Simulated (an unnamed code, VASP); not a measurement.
# One calculation of SiO2, two programs

The input POSCAR:

```
SiO2
1.0
    4.4490898180      0.0000000000      0.0000000000
    0.0000000000      4.4493136969      0.0000000000
    0.0000000000      0.0000000000      2.9917634089
Si O
2 4
Direct
    0.5000000000      0.5000000000      0.5000000000
    0.0000000000      0.0000000000      0.0000000000
    0.3058623572      0.3059582262      0.0000000000
    0.8058623572      0.1940417738      0.5000000000
    0.1941376428      0.8059582262      0.5000000000
    0.6941376428      0.6940417738      0.0000000000
```

Contents of INCAR.step1:

```
PREC = Accurate
ENCUT = 600
ISMEAR = 0
SIGMA = 0.1
LREAL = F
LASPH = T
NELM = 80
GGA = PE
ALGO = Normal
EDIFF = 1E-4
LWAVE = T
LCHARG = F
```

Contents of INCAR.step2:

```
PREC = Accurate
ENCUT = 600
EDIFF = 1E-7
ISMEAR = 0
SIGMA = 0.1
LREAL = F
LASPH = T
NELM = 80
ALGO = Normal
ISIF = 3
LWAVE = F
LCHARG = F
METAGGA = R2SCAN
LMIXTAU = T
IBRION = 2
NSW = 80
EDIFFG = -0.05
ISTART = 1
```

KPOINTS

```
Automatic mesh
0
Gamma
  4 4 6
```

Input for the unnamed code:

```yaml
crystal:
  lattice:
    - [4.449089818, 0.0, 0.0]
    - [0.0, 4.4493136969, 0.0]
    - [0.0, 0.0, 2.9917634089]
  atoms:
    - { symbol: Si, position: [0.5, 0.5, 0.5] }
    - { symbol: Si, position: [0.0, 0.0, 0.0] }
    - { symbol: O, position: [0.3058623572, 0.3059582262, 0.0] }
    - { symbol: O, position: [0.8058623572, 0.1940417738, 0.5] }
    - { symbol: O, position: [0.1941376428, 0.8059582262, 0.5] }
    - { symbol: O, position: [0.6941376428, 0.6940417738, 0.0] }
basis:
  ecutwfc: 500
kpoints:
  mp_grid: { grid: [4, 4, 6] }
hamiltonian:
  xc: r2scan
scf:
  occupations: { method: gaussian, width: 0.1 }
output:
  forces: true
  stress: true
  eigenvalues: true
relax:
  adjacent_minimum: "off"
  f_tol: 0.05
  max_steps: 60
  cell: { stress_tol: 0.5 }
```

Alike in both runs: task relaxation of cell and atoms; functional r2SCAN; k mesh 4 × 4 × 6; occupations gaussian, width 0.1 eV; no spin polarisation.

|  | VASP | unnamed code |
| --- | --- | --- |
| version | VASP 6.6.1 | unnamed code |
| potentials or method | VASP PAW PBE potentials, release 64 (Si, O), cutoff 600 eV | scalar-relativistic, plane waves, PAW |
| valence electrons in the cell | 32 | 32 |

VASP gave:

```
gap on the k mesh at the Fermi level, each at its own relaxed structure (eV) : 6.51
relaxed volume (Å³/atom)                                                     : 7.78
relaxed cell length with the largest relative difference (Å)                 : 2.674
```

Task: What did the unnamed code give for the same quantities?

Result: gap on the k mesh at the Fermi level, each at its own relaxed structure (eV): 6.53; relaxed volume (Å³/atom): 7.79; relaxed cell length with the largest relative difference (Å): 2.668.

VASP's potentials were made for PBE, not for r2SCAN.

Noted on VASP's run: the volume moved by over 15 %.

Time and hardware:

- unnamed code: 61 s of wall time on 1 thread of an Intel Xeon Platinum 8259CL (Skylake/Cascade Lake), started by `dft run input.yaml --threads 1 --pin off --max-ram 2560MiB --backend cpu --events-out ev --progress --plain --runs-dir out`.

Each run was timed once on a shared host, so it is rough. The unnamed code's time covers its whole relaxation, of 6 steps. The unnamed code was a development build. These times show the scale of the cost.
